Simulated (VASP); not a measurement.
## Al16NiN16 (a cell with a defect): single point with PBE0

System: Al16NiN16 (a cell with a defect).

```xyz
33
Lattice="6.2595 0.0000 0.0000 -3.1298 5.4209 0.0000 0.0000 0.0000 10.0348" Properties=species:S:1:pos:R:3 pbc="T T T"
Al    1.7169    0.9952    2.4686
Al   -0.0059    1.8125    4.9853
Al    1.5384    0.8922    7.5057
Al   -0.0060    1.8144   10.0197
Al   -0.0061    3.6143    2.5232
Al   -1.5665    4.5156    4.9853
Al   -0.0060    3.6144    7.4864
Al   -1.5647    4.5144   10.0197
Al    4.5304    0.9952    2.4676
Al    3.1241    1.8080    5.1200
Al    4.7093    0.8922    7.5059
Al    3.1237    1.8073    9.8504
Al    3.1238    3.4317    2.4667
Al    1.5546    4.5155    4.9853
Al    3.1238    3.6383    7.5061
Al    1.5527    4.5143   10.0196
N     1.6080    0.9324    4.4869
N    -0.0061    1.8624    1.9213
N     1.5403    0.8932    9.4426
N    -0.0060    1.8040    6.9261
N    -0.0059    3.6145    4.4470
N    -1.5231    4.4901    1.9211
N    -0.0061    3.6143    9.4253
N    -1.5739    4.5197    6.9262
N     4.6400    0.9322    4.4864
N     3.1235    1.8070    1.7324
N     4.7072    0.8932    9.4428
N     3.1239    1.8077    7.0571
N     3.1239    3.5587    4.4859
N     1.5109    4.4901    1.9208
N     3.1238    3.6358    9.4431
N     1.5620    4.5197    6.9263
Ni   -0.0063    0.0001    2.8179
```

```yaml
Program: VASP 6.6.1
Task: single point
Functional: PBE0
Potentials_or_basis: VASP PAW PBE potentials, release 64 (Al, N, Ni)
Cutoff: 520 eV
k_mesh: 1 × 1 × 1
Occupations: fermi-dirac, width 0.01 eV
Spin: no spin polarisation
Dipole_correction: no
Grid_for_exact_exchange_PRECFOCK: Fast
Further_INCAR_settings: LREAL = Auto; ALGO = Normal; EDIFF = 1e-06; NBANDS = 91
Share_of_exact_exchange: 0.25
```

```
Pressure               : 2.2 GPa
Largest force          : 0.402 eV/Å
Band gap on the k mesh : 3.61 eV
```

Forces in eV/Å, atoms in the order of the input:
```
Al  -0.345 -0.200 -0.020
Al  -0.002  0.013  0.034
Al  -0.006 -0.005  0.046
Al   0.000  0.032  0.052
Al  -0.002  0.000 -0.138
Al   0.009 -0.007  0.034
Al  -0.001  0.000  0.049
Al   0.027 -0.016  0.051
Al   0.348 -0.200 -0.015
Al  -0.002  0.000 -0.024
Al   0.006 -0.003  0.045
Al  -0.001  0.000  0.065
Al   0.000  0.400 -0.014
Al  -0.012 -0.005  0.034
Al   0.001  0.006  0.046
Al  -0.027 -0.016  0.052
N    0.030  0.017 -0.031
N    0.000  0.108  0.017
N    0.013  0.007 -0.048
N    0.001 -0.002 -0.027
N   -0.001  0.000 -0.005
N    0.094 -0.054  0.017
N    0.000  0.000 -0.062
N   -0.001  0.001 -0.027
N   -0.030  0.018 -0.030
N    0.001  0.001  0.219
N   -0.013  0.007 -0.048
N    0.000  0.000 -0.105
N    0.001 -0.036 -0.029
N   -0.093 -0.054  0.017
N    0.000 -0.015 -0.049
N    0.003  0.001 -0.028
Ni   0.002  0.000 -0.077
```

Stress tensor (GPa, compression positive):
```
  9.53   0.00   0.00
  0.00   9.53   0.01
  0.00   0.01 -12.53
```

Levels at points of the mesh, in eV from the valence-band top:
| k point | band 65 | band 66 | band 67 | band 68 | band 69 | band 70 | band 71 | band 72 | band 73 | band 74 |
| --- | --- | --- | --- | --- | --- | --- | --- | --- | --- | --- |
| (0.00, 0.00, 0.00) | -1.44 | -1.43 | -0.95 | 0.00 | 0.00 | 3.61 | 4.61 | 4.62 | 4.66 | 4.96 |

Run time: 6.4 min on 1 thread of Intel Xeon 8259CL, with other jobs on the host, peak memory 0.49 GiB.

Caveat: the k points lie up to 1.16 Å⁻¹ apart; the PAW data sets were made with another functional, which shifts forces and pressure a little. Spin polarisation is off, so any magnetic state and its effect on volume and gap are missing.
